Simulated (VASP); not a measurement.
Here is a VASP 6.6.1 calculation.

INCAR

```
SYSTEM = S
ALGO = Normal
EDIFF = 1E-6
ENCUT = 500
GGA_COMPAT = .FALSE.
ISIF = 2
ISMEAR = -1
LASPH = .TRUE.
LCHARG = .FALSE.
LREAL = .FALSE.
LWAVE = .FALSE.
NBANDS = 9
NELM = 120
PREC = Accurate
SIGMA = 0.08
```

File KPOINTS:

```
k-points
0
G
  16 16 16
  0 0 0
```

The input POSCAR:

```
S
1.0
   -1.2230808432      1.2230808432      1.2230808432
    1.2230808432     -1.2230808432      1.2230808432
    1.2230808432      1.2230808432     -1.2230808432
S
1
Direct
    0.0000000000      0.0000000000      0.0000000000
```

Potentials or basis: VASP PAW LDA potentials, release 64 (S).

The run is started by

```console
$ cat potpaw_LDA.64/S/POTCAR > POTCAR
$ mpirun -np 1 vasp_std > vasp.out
```

Q: What does it give for the band gap on the k mesh?

A: Zero (bands 3 and 4 overlap by 21.10 eV).

Q: Predict the pressure.

A: 258.2 GPa.

Caveat: the cell stands under pressure.

The LDA single point behind this took 6.8 s of wall time on one MPI rank of Intel Xeon 8481C. The host was shared, so the time is rough.
